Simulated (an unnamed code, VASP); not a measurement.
CoSi in VASP and in the unnamed code

```
CELL_PARAMETERS angstrom
4.35260 0.00000 0.00000
0.00000 4.35260 0.00000
0.00000 0.00000 4.35260
ATOMIC_POSITIONS crystal
Co 0.85457 0.64543 0.35457
Co 0.64543 0.35457 0.85457
Co 0.35457 0.85457 0.64543
Co 0.14543 0.14543 0.14543
Si 0.15695 0.34305 0.65695
Si 0.34305 0.65695 0.15695
Si 0.65695 0.15695 0.34305
Si 0.84305 0.84305 0.84305
```

Alike in both runs: functional LDA; k mesh 8 × 8 × 8; occupations fermi-dirac, width 0.15 eV; no spin polarisation.

The unnamed code relaxed the structure, and its values are those at the end. VASP's run is a single point on that final structure, the one shown.

|  | VASP | unnamed code |
| --- | --- | --- |
| version | VASP 6.6.1 | unnamed code |
| potentials or method | VASP PAW LDA potentials, release 64 (Co, Si) | scalar-relativistic, plane waves, PAW |
| plane-wave cutoff (eV) | 600 | 420 |
| valence electrons in the cell | 52 | 84 |

VASP gave:

| Property | Result |
| --- | --- |
| gap on the k mesh at the Fermi level (eV) | none |
| pressure (GPa) | 0.3 |
| rms of the force components (eV/Å) | 0.005 |

Q: Estimate the unnamed code's values.

A: gap on the k mesh at the Fermi level (eV): none; pressure (GPa): 0.0; rms of the force components (eV/Å): 0.000.

The unnamed code warns that its potentials were made for another functional, while VASP's fit it. LDA's correlation is that of Perdew and Zunger in VASP and of Perdew and Wang (1992) in the unnamed code. A gap of «none» marks a metal or a gap that the smearing closes. VASP's potentials hold 52 valence electrons a cell and the unnamed code's 84, so a difference there can come from the potentials and not from the codes.

Cost of the runs:

- unnamed code: 6.4 s of wall time on 8 threads of an Intel Xeon 6975P-C (Granite Rapids), started by `dft run input.yaml --threads 8 --pin off --max-ram 24576MiB --backend cpu --events-out ev --progress --plain --runs-dir out`.

Each time is that of a single run on a shared host, so it is rough. The unnamed code's time covers its whole relaxation, of 5 steps. The unnamed code was a development build.
